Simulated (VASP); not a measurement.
Runs of VASP 6.6.1 on Mg. The structure is that of space group Im-3m (No. 229), or close to it. The cells are those of the table. This isn't the form of Mg at room conditions, which is hcp.

| level | cell | k mesh | cutoff (eV) | gap on the mesh (eV) | pressure (GPa) |
| --- | --- | --- | --- | --- | --- |
| PBE | a = 3.096 Å, angles 109.5°, 1 atom | 8 × 8 × 8 | 600 | none | (b) |
| PBE | a = 3.077 Å, angles 109.5°, 1 atom | 8 × 8 × 8 | 600 | none | (a) |
| r2SCAN | a = 3.096 Å, angles 109.5°, 1 atom | 18 × 18 × 18 | 660 | none | -0.8 |
| PBE | a = 3.071 Å, angles 109.5°, 1 atom | 8 × 8 × 8 | 600 | none | 0.8 |
| r2SCAN | a = 3.092 Å, angles 109.5°, 1 atom | 18 × 18 × 18 | 660 | none | -0.7 |

Alike in all rows: task single point; potentials or basis VASP PAW PBE potentials, release 64 (Mg); no spin polarisation; smearing gaussian 0.05 eV.

Problem. Estimate the missing entries.

Solution. (a) 0.6; (b) -0.1.

Caveats: the PAW data sets were made with another functional, which shifts forces and pressure a little (at least some runs).

A gap of «none» marks levels without a gap at the run's occupations.

Wall time of the runs: PBE single point (3 runs), 5.5 to 6.2 s each; r2SCAN single point (2 runs), 1.7 to 1.8 min each. They ran on one MPI rank of Intel Xeon Platinum 8259CL (Skylake/Cascade Lake). The times give a sense of scale, and aren't a controlled comparison. The hosts were shared with other jobs, which can slow a run.
